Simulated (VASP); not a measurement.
Input of a VASP 6.6.1 run:

File INCAR:

```
PREC = Accurate ; ENCUT = 500
EDIFF = 1E-7 ; ISMEAR = 0
SIGMA = 0.1 ; LREAL = False
LASPH = True ; NELM = 120
ALGO = Normal ; ISIF = 3
LWAVE = False ; LCHARG = False
GGA = PE ; IBRION = 2
NSW = 90 ; EDIFFG = -0.04
GGA_COMPAT = False ; NELMIN = 4
```

The input KPOINTS:

```
regular mesh
0
Gamma
  6 6 6
```

POSCAR

```
Ta2Ag
1.0
    0.0000000000      3.1432927504      3.1432927504
    3.1432927504      0.0000000000      3.1432927504
    3.1432927504      3.1432927504      0.0000000000
Ta Ag
2 1
Direct
    0.7500000000      0.7500000000      0.7500000000
    0.2500000000      0.2500000000      0.2500000000
    0.0000000000      0.0000000000      0.0000000000
```

Potentials or basis: VASP PAW PBE potentials, release 64 (Ta_pv, Ag).

Launch:

```console
$ cat potpaw_PBE.64/Ta_pv/POTCAR potpaw_PBE.64/Ag/POTCAR > POTCAR
$ mpirun -np 1 vasp_std > vasp.out
```

(1) Predict the band gap on the k mesh.

## Answers

(1) zero (an odd number of electrons rules out a gap without spin polarisation).

Caveat: the relaxation stopped at its first step, so nothing moved; spin-orbit coupling is left out, which moves the levels of the heavy elements.

Cost: the PBE cell relaxation behind this (3 atoms in its input) took 23 s of wall time on one MPI rank of Intel Xeon 8481C. The host was shared with other jobs, which can slow a run.
